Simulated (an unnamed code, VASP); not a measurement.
# One calculation of Li, two programs

```
Li
1.0
     1.57090    0.90696    7.68816
    -1.57090    0.90696    7.68816
     0.00000   -1.81392    7.68816
Li
3
Cartesian
  0.0000 0.0000 0.0000
  0.0000 0.0000 5.1203
  0.0000 0.0000 17.9442
```

Change from the starting cell: volume scaled by 1.04.

Alike in both runs: task single point; functional PBE; k mesh 12 × 12 × 12; occupations fermi-dirac, width 0.05 eV; no spin polarisation.

|  | VASP | unnamed code |
| --- | --- | --- |
| version | VASP 6.6.1 | unnamed code |
| potentials or method | VASP PAW PBE potentials, release 64 (Li_sv), cutoff 520 eV | all-electron LAPW, scalar-relativistic |

```csv
,VASP,unnamed code,unnamed code less VASP
rms of the force components (eV/Å),0.004,0.004,-0.0001
```

Atom by atom the forces differ by 0.000 eV/Å (rms over components). The unnamed code ran all-electron here, and VASP with PAW potentials.

Noted on VASP's run: the cutoff is under 1.25 times that of the potentials, so the pressure is a little rough.

Run times:

- unnamed code: 3.8 s of wall time on 1 thread of an Intel Xeon 6975P-C (Granite Rapids), started by `dft run input.yaml --threads 1 --pin off --max-ram 6144MiB --backend cpu --events-out ev --progress --plain --runs-dir out`.

Each time is that of a single run on a host shared with other jobs, which can slow it. A run may also have computed things that aren't shown. The unnamed code was a development build. These times show the scale of the cost.
